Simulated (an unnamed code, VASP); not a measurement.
**One calculation of F, two programs**

The input INCAR:

```
SYSTEM = F
ALGO = Normal
EDIFF = 1E-6
ENCUT = 520
GGA = PE
ISIF = 2
ISMEAR = 0
LASPH = .True.
LCHARG = .False.
LREAL = .False.
LWAVE = .False.
NBANDS = 22
NELM = 100
PREC = Accurate
SIGMA = 0.02
```

KPOINTS

```
k-points
0
Gamma
  12 12 6
  0 0 0
```

POSCAR

```
F
1.0
    2.7500000000     -1.6400000000      0.0000000000
    2.7500000000      1.6400000000      0.0000000000
   -1.5347200000      0.0000000000      7.1163900000
F
4
Direct
    0.9680000000      0.6020000000      0.0997000000
    0.3980000000      0.0320000000      0.4003000000
    0.0320000000      0.3980000000      0.9003000000
    0.6020000000      0.9680000000      0.5997000000
```

Input for the unnamed code:

```yaml
crystal:
  lattice:
    - [2.75, -1.64, 0.0]
    - [2.75, 1.64, 0.0]
    - [-1.53472, 0.0, 7.11639]
  atoms:
    - { symbol: F, position: [0.968, 0.602, 0.0997] }
    - { symbol: F, position: [0.398, 0.032, 0.4003] }
    - { symbol: F, position: [0.032, 0.398, 0.9003] }
    - { symbol: F, position: [0.602, 0.968, 0.5997] }
basis:
  ecutwfc: 420
kpoints:
  mp_grid: { grid: [12, 12, 6] }
hamiltonian:
  xc: pbe
scf:
  occupations: { method: gaussian, width: 0.02 }
output:
  forces: true
  stress: true
  eigenvalues: true
```

Alike in both runs: task single point; functional PBE; k mesh 12 × 12 × 6; occupations gaussian, width 0.02 eV; no spin polarisation.

|  | VASP | unnamed code |
| --- | --- | --- |
| version | VASP 6.6.1 | unnamed code |
| potentials or method | VASP PAW PBE potentials, release 64 (F) | scalar-relativistic, plane waves, PAW |
| plane-wave cutoff (eV) | 520 | 420 |
| valence electrons in the cell | 28 | 28 |

VASP gave:

```
gap on the k mesh at the Fermi level (eV)                     : 1.92
least direct gap on the mesh (eV)                             : 1.92
pressure (GPa)                                                : -4.0
traceless stress, the component that is largest in VASP (GPa) : -7.45
rms of the force components (eV/Å)                            : 0.961
```

What did the unnamed code give for the same quantities?

gap on the k mesh at the Fermi level (eV): 1.98; least direct gap on the mesh (eV): 1.98; pressure (GPa): -4.1; traceless stress, the component that is largest in VASP (GPa): -8.58; rms of the force components (eV/Å): 1.110.

Atom by atom the forces differ by 0.149 eV/Å (rms over components). With one functional, cell and mesh, what is left measures potentials, basis and numerics.
